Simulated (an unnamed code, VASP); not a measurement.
## One calculation of Lu, two programs

```
CELL_PARAMETERS angstrom
3.20283 0.00000 0.00000
0.00000 3.20283 0.00000
0.00000 0.00000 3.20283
ATOMIC_POSITIONS crystal
Lu 0.00000 0.00000 0.00000
```

Alike in both runs: task single point; functional PBE; k mesh 13 × 13 × 13; occupations fermi-dirac, width 0.03 eV; no spin polarisation.

|  | VASP | unnamed code |
| --- | --- | --- |
| version | VASP 6.6.1 | unnamed code |
| potentials or method | VASP PAW PBE potentials, release 64 (Lu), cutoff 520 eV | all-electron LAPW, scalar-relativistic |

|  | VASP | unnamed code | unnamed code less VASP |
| --- | --- | --- | --- |
| pressure (GPa) | 0.1 | 0.0 | -0.12 |

The unnamed code ran all-electron here, and VASP with PAW potentials.

Neither program's run includes spin-orbit coupling.
